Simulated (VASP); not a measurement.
# AcC (Pm-3m) in VASP: a series of runs

Aim: see how the results for AcC move with the level of theory and the settings. Levels: PBE, r2SCAN. Tasks: single point.

All numbers are computed with VASP 6.6.1; they aren't measurements. Logs are shortened: lines on timing, memory, paths and dates and some standing lists are left out, and cuts for length are marked.

### 1 The cell of the first run

It takes space group Pm-3m (No. 221, cubic). Conventional cell: a = 3.393 Å, b = 3.393 Å, c = 3.393 Å, α = 90.00°, β = 90.00°, γ = 90.00°. Ac (site symmetry m-3m) has 8 C at 2.94 Å and 6 Ac at 3.39 Å within 3.9 Å. C (site symmetry m-3m) has 8 Ac at 2.94 Å and 6 C at 3.39 Å within 3.9 Å.

### 2 Single point, PBE

The input, INCAR:

```
  PREC = Accurate
  ENCUT = 520
  EDIFF = 1E-6
  ISMEAR = 0
  SIGMA = 0.05
  LREAL = False
  LASPH = True
  NELM = 60
  ALGO = Normal
  ISIF = 2
  LWAVE = False
  LCHARG = False
  GGA = PE
  NBANDS = 14
```

The input, KPOINTS:

```
regular mesh
0
Gamma
  6 6 6
```

The input, POSCAR:

```
AcC
1.0
    3.3925760738      0.0000000000      0.0000000000
    0.0000000000      3.3925760738      0.0000000000
    0.0000000000      0.0000000000      3.3925760738
Ac C
1 1
Direct
    0.0000000000      0.0000000000      0.0000000000
    0.5000000000      0.5000000000      0.5000000000
```

Potentials or basis: VASP PAW PBE potentials, release 64 (Ac, C).

Command:

```bash
$ cat potpaw_PBE.64/Ac/POTCAR potpaw_PBE.64/C/POTCAR > POTCAR
$ mpirun -np 1 vasp_std > vasp.out
```

OUTCAR:

```text
PREC = Accurate
   ENCUT = 520
   EDIFF = 1E-6
   ISMEAR = 0
   LREAL = False
   LASPH = True
   NELM = 60
   ISIF = 2
   GGA = PE

 ion  position               nearest neighbor table
   1  0.000  0.000  0.000-
   2  0.500  0.500  0.500-

  LATTYP: Found a simple cubic cell.
 ALAT       =     3.3925760738

  Lattice vectors:

 A1 = (   3.3925760738,   0.0000000000,   0.0000000000)
 A2 = (   0.0000000000,   3.3925760738,   0.0000000000)
 A3 = (   0.0000000000,   0.0000000000,   3.3925760738)

Analysis of symmetry for initial positions (statically):
=====================================================================
 Subroutine PRICEL returns:
 Original cell was already a primitive cell.

 Routine SETGRP: Setting up the symmetry group for a
 simple cubic supercell.

 Subroutine GETGRP returns: Found 48 space group operations
 (whereof 48 operations were pure point group operations)
 out of a pool of 48 trial point group operations.

The static configuration has the point symmetry O_h .

Analysis of symmetry for dynamics (positions and initial velocities):
=====================================================================
 Subroutine PRICEL returns:
 Original cell was already a primitive cell.

 Routine SETGRP: Setting up the symmetry group for a
 simple cubic supercell.

 Subroutine GETGRP returns: Found 48 space group operations
 (whereof 48 operations were pure point group operations)
 out of a pool of 48 trial point group operations.

The dynamic configuration has the point symmetry O_h .

 Subroutine INISYM returns: Found 48 space group operations
 (whereof 48 operations are pure point group operations),
 and found     1 'primitive' translations

----------------------------------------------------------------------------------------

                                     Primitive cell

  volume of cell :      39.0471

  direct lattice vectors                    reciprocal lattice vectors
     3.392576074  0.000000000  0.000000000     0.294761261  0.000000000  0.000000000
     0.000000000  3.392576074  0.000000000     0.000000000  0.294761261  0.000000000
     0.000000000  0.000000000  3.392576074     0.000000000  0.000000000  0.294761261

  length of vectors
     3.392576074  3.392576074  3.392576074     0.294761261  0.294761261  0.294761261

  position of ions in fractional coordinates (direct lattice)
     0.000000000  0.000000000  0.000000000
     0.500000000  0.500000000  0.500000000

  ion indices of the primitive-cell ions
   primitive index   ion index
                 1           1
                 2           2

----------------------------------------------------------------------------------------

 KPOINTS: regular mesh

Automatic generation of k-mesh.
 Grid dimensions read from file:
 generate k-points for:    6    6    6

 Generating k-lattice:

  Cartesian coordinates                     Fractional coordinates (reciprocal lattice)
     0.049126877  0.000000000  0.000000000     0.166666667  0.000000000  0.000000000
     0.000000000  0.049126877  0.000000000     0.000000000  0.166666667  0.000000000
     0.000000000  0.000000000  0.049126877     0.000000000  0.000000000  0.166666667

  Length of vectors
     0.049126877  0.049126877  0.049126877

  Shift w.r.t. Gamma in fractional coordinates (k-lattice)
     0.000000000  0.000000000  0.000000000

 Subroutine IBZKPT returns following result:
 ===========================================

 Found     20 irreducible k-points:

 Following reciprocal coordinates:
            Coordinates               Weight
  0.000000  0.000000  0.000000      1.000000
  0.166667  0.000000  0.000000      6.000000
  0.333333  0.000000  0.000000      6.000000
  0.500000  0.000000  0.000000      3.000000
  0.166667  0.166667  0.000000     12.000000
  0.333333  0.166667  0.000000     24.000000
[... 12 lines left out ...]
  0.500000  0.500000  0.333333      6.000000
  0.500000  0.500000  0.500000      1.000000
   k-points           NKPTS =     20   k-points in BZ     NKDIM =     20   number of bands    NBANDS=     14
   number of dos      NEDOS =    301   number of ions     NIONS =      2
   total plane-waves  NPLWV =  21952
   dimension x,y,z NGX =    28 NGY =   28 NGZ =   28
   dimension x,y,z NGXF=    56 NGYF=   56 NGZF=   56
   ions per type =               1   1
   NGX,Y,Z   is equivalent  to a cutoff of  13.72, 13.72, 13.72 a.u.
   NGXF,Y,Z  is equivalent  to a cutoff of  27.44, 27.44, 27.44 a.u.
 SYSTEM =  unknown system
   PREC   = accura    normal or accurate (medium, high low for compatibility)
   ISTART =      0    job   : 0-new  1-cont  2-samecut
   ICHARG =      2    charge: 1-file 2-atom 10-const
   ISPIN  =      1    spin polarized calculation?
   LNONCOLLINEAR =      F non collinear calculations
   LSORBIT =      F    spin-orbit coupling
   LASPH  =      T    aspherical Exc in radial PAW
   ENCUT  =  520.0 eV  38.22 Ry    6.18 a.u.   6.31  6.31  6.31*2*pi/ulx,y,z
   NELM   =     60;   NELMIN=  2; NELMDL= -5     # of ELM steps
   EDIFF  = 0.1E-05   stopping-criterion for ELM
   LREAL  =      F    real-space projection
   EDIFFG = 0.1E-04   stopping-criterion for IOM
   NSW    =      0    number of steps for IOM
   IBRION =     -1    ionic relax: 0-MD 1-quasi-New 2-CG
   NFREE  =      0    steps in history (QN), initial steepest desc. (CG)
   ISIF   =      2    stress and relaxation
   ISYM   =      2    0-nonsym 1-usesym 2-fastsym
   POTIM  = 0.5000    time-step for ionic-motion
   TEBEG  =    0.0;   TEEND  =   0.0 temperature during run
   PSTRESS=    0.0 pullay stress
   NELECT =      15.0000    total number of electrons
   NUPDOWN=      -1.0000    fix difference up-down
   EMIN   =  10.00;   EMAX   =-10.00  energy-range for DOS
[... 5 lines left out ...]
     AMIX     =   0.40;   BMIX     =  1.00
     AMIX_MAG =   1.60;   BMIX_MAG =  1.00
  volume/ion in A,a.u.               =      19.52       131.75
  Fermi-wavevector in a.u.,A,eV,Ry     =   1.190079  2.248923 19.269756  1.416287
  Thomas-Fermi vector in A             =   2.326171
   LORBIT       =      0    0 simple, 1 ext, 2 COOP (PROOUT), +10 PAW based schemes
   GGA     = PE    functional components
   LHFCALC =     F    Hartree Fock is set to
   AEXX    =    0.0000 exact exchange contribution
   IVDW    =     0    specifies the selected vdW correction
   LEPSILON=     F    determine dielectric tensor
   LRPA    =     F    only Hartree local field effects (RPA)
 non-spin polarized calculation
 Gauss-broadening in eV      SIGMA  =   0.05
  energy-cutoff  :      520.00
  volume of cell :       39.05
 maximum number of plane-waves:      1068
 NGX is ok and might be reduce to    28
   NGX = 13   NGY = 13   NGZ = 13

 number of electron      15.0000001 magnetization

 Free energy of the ion-electron system (eV)
  ---------------------------------------------------
  ext. energy  EPLUGINS =         0.00000000
  ---------------------------------------------------
  free energy    TOTEN  =       -11.41353334 eV

  energy without entropy =      -11.40861283  energy(sigma->0) =      -11.41107309

 E-fermi :   7.9037     XC(G=0): -11.2062

 val. band max:        7.8524514674   @ k =   0.5000   0.3333   0.1667
 cond. band min:       7.9077598683   @ k =   0.3333   0.1667   0.0000
 fundamental gap:      0.0553084009
 Fermi energy:         7.9036810819

 k-point     1 :       0.0000    0.0000    0.0000
  band No.  band energies     occupation
      1     -26.8191      2.00000
      2      -5.5673      2.00000
      3      -5.5673      2.00000
      4      -5.5673      2.00000
      5      -1.7899      2.00000
      6       7.4773      2.00000
      7       7.4773      2.00000
      8       8.7807      0.00000
      9       8.7807      0.00000
     10       8.7807      0.00000
     11      12.8920      0.00000
     12      13.4729      0.00000
     13      13.4729      0.00000
     14      13.4729      0.00000

 k-point     2 :       0.1667    0.0000    0.0000
  band No.  band energies     occupation
      1     -26.7671      2.00000
      2      -6.5123      2.00000
      3      -5.4845      2.00000
      4      -5.4845      2.00000
      5      -1.0786      2.00000
      6       7.1019      2.00000
      7       7.6890      2.00000
      8       8.4703      0.00000
      9       8.4703      0.00000
     10       9.0996      0.00000
     11      13.0023      0.00000
     12      13.3981      0.00000
     13      13.3981      0.00000
     14      14.1257      0.00000

 k-point     3 :       0.3333    0.0000    0.0000
  band No.  band energies     occupation
      1     -26.6604      2.00000
      2      -7.8562      2.00000
      3      -5.3119      2.00000
      4      -5.3119      2.00000
      5       0.0275      2.00000
      6       5.2842      2.00000
      7       7.8220      1.97912
      8       7.8220      1.97912
      9       8.2348      0.00000
     10      11.6072      0.00000
     11      11.9707      0.00000
     12      13.5309      0.00000
     13      13.5309      0.00000
     14      14.6031      0.00000
[... 256 lines left out ...]
 k-point    19 :       0.5000    0.5000    0.3333
  band No.  band energies     occupation
      1     -26.2547      2.00000
      2      -7.3605      2.00000
      3      -7.3605      2.00000
      4      -6.7446      2.00000
      5      -0.3099      2.00000
      6       4.8296      2.00000
      7       4.8296      2.00000
      8       5.0690      2.00000
      9      13.1697      0.00000
     10      13.7927      0.00000
     11      13.7927      0.00000
     12      14.6967      0.00000
     13      15.0044      0.00000
     14      15.0044      0.00000

 k-point    20 :       0.5000    0.5000    0.5000
  band No.  band energies     occupation
      1     -26.2042      2.00000
      2      -7.2344      2.00000
      3      -7.2344      2.00000
      4      -7.2344      2.00000
      5       0.0537      2.00000
      6       4.2167      2.00000
      7       4.2167      2.00000
      8       4.2167      2.00000
      9      13.9014      0.00000
     10      13.9014      0.00000
     11      13.9014      0.00000
     12      15.0767      0.00000
     13      15.1970      0.00000
     14      15.1970      0.00000

------------------------ aborting loop because EDIFF is reached ----------------------------------------

  FORCE on cell =-STRESS in cart. coord.  units (eV):
  Direction    XX          YY          ZZ          XY          YZ          ZX
  --------------------------------------------------------------------------------------
  -------------------------------------------------------------------------------------
  Total        0.4528376      0.4528376      0.4528376     -0.0000000     -0.0000000     -0.0000000
  in kB       18.5807929     18.5807929     18.5807929     -0.0000000     -0.0000000     -0.0000000
  external PRESSURE =      18.5807929 kB  Pullay stress =       0.0000000 kB

 VOLUME and BASIS-vectors are now :
 -----------------------------------------------------------------------------
  energy-cutoff  :      520.00
  volume of cell :       39.05
      direct lattice vectors                 reciprocal lattice vectors
     3.392576074  0.000000000  0.000000000     0.294761261  0.000000000  0.000000000
     0.000000000  3.392576074  0.000000000     0.000000000  0.294761261  0.000000000
     0.000000000  0.000000000  3.392576074     0.000000000  0.000000000  0.294761261

 POSITION                                       TOTAL-FORCE (eV/Angst)
 -----------------------------------------------------------------------------------
      0.00000      0.00000      0.00000         0.000000      0.000000      0.000000
      1.69629      1.69629      1.69629         0.000000      0.000000      0.000000
 -----------------------------------------------------------------------------------
    total drift:                                0.000000      0.000000      0.000000

  FREE ENERGIE OF THE ION-ELECTRON SYSTEM (eV)
  ---------------------------------------------------
  free  energy   TOTEN  =       -11.4135333421 eV

  energy  without entropy=      -11.4086128301  energy(sigma->0) =      -11.41107309
```

Wall time 7.7 s (1 thread of Intel Xeon 6975P-C (Granite Rapids), shared host); peak memory 0.17 GiB.

Results:

| Quantity | Value |
| --- | --- |
| Free energy | -11.4135 eV |
| Pressure | 1.9 GPa |
| Band gap on the k mesh | zero (an odd number of electrons rules out a gap without spin polarisation) |

Levels at points of the mesh, in eV from the Fermi level:
```csv
k point,band 5,band 6,band 7,band 8,band 9,band 10,band 11,band 12
"(0.00, 0.00, 0.00)",-9.69,-0.43,-0.43,0.88,0.88,0.88,4.99,5.57
"(0.50, 0.00, 0.00)",-7.26,-3.57,-0.41,-0.41,0.73,3.44,5.16,5.81
"(0.50, 0.50, 0.00)",-8.96,-0.48,-0.48,0.48,1.02,3.74,4.64,4.64
"(0.50, 0.50, 0.50)",-7.85,-3.69,-3.69,-3.69,6.00,6.00,6.00,7.17
```

Caveat: spin-orbit coupling is left out, which moves the levels of the heavy elements; an odd number of electrons without spin polarisation forces a metal; a magnetic or distorted state may lie lower.

### 3 Single point, r2SCAN

This run uses another cell than the first one, of 19.96 Å³/atom.

The input, INCAR:

```
PREC = Accurate
ENCUT = 520
EDIFF = 1E-6
ISMEAR = 0
SIGMA = 0.05
LREAL = False
LASPH = True
NELM = 80
ALGO = Normal
ISIF = 2
LWAVE = False
LCHARG = False
METAGGA = R2SCAN
LMIXTAU = True
NBANDS = 14
```

The input, KPOINTS:

```
regular mesh
0
Gamma
  10 10 10
```

The input, POSCAR:

```
AcC
1.0
    3.4178994813      0.0000000000      0.0000000000
    0.0000000000      3.4178994813      0.0000000000
    0.0000000000      0.0000000000      3.4178994813
Ac C
1 1
Direct
    0.0000000000      0.0000000000      0.0000000000
    0.5000000000      0.5000000000      0.5000000000
```

Potentials or basis: VASP PAW PBE potentials, release 64 (Ac, C).

Command:

```bash
$ cat potpaw_PBE.64/Ac/POTCAR potpaw_PBE.64/C/POTCAR > POTCAR
$ mpirun -np 1 vasp_std > vasp.out
```

It took 80 s on 1 thread of Intel Xeon 6975P-C (Granite Rapids), shared host; peak memory 0.2 GiB.

The run converged. Its results:

- Free energy: -76.9356 eV
- Pressure: 0.5 GPa
- Band gap on the k mesh: zero (an odd number of electrons rules out a gap without spin polarisation)

Levels at points of the mesh, in eV from the Fermi level:
| k point | band 6 | band 7 | band 8 | band 9 | band 10 | band 11 |
| --- | --- | --- | --- | --- | --- | --- |
| (0.00, 0.00, 0.00) | -0.21 | -0.21 | 0.83 | 0.83 | 0.83 | 5.41 |
| (0.50, 0.00, 0.00) | -3.61 | -0.47 | -0.47 | 0.98 | 3.75 | 5.48 |
| (0.50, 0.50, 0.00) | -0.62 | -0.62 | 0.44 | 1.32 | 3.90 | 4.83 |
| (0.50, 0.50, 0.50) | -3.82 | -3.82 | -3.82 | 6.31 | 6.31 | 6.31 |

Caveat: the PAW data sets were made with another functional, which shifts forces and pressure a little; spin-orbit coupling is left out, which moves the levels of the heavy elements; an odd number of electrons without spin polarisation forces a metal; a magnetic or distorted state may lie lower.

The gap in the log of VASP goes by the Fermi energy; the results here count the filled bands.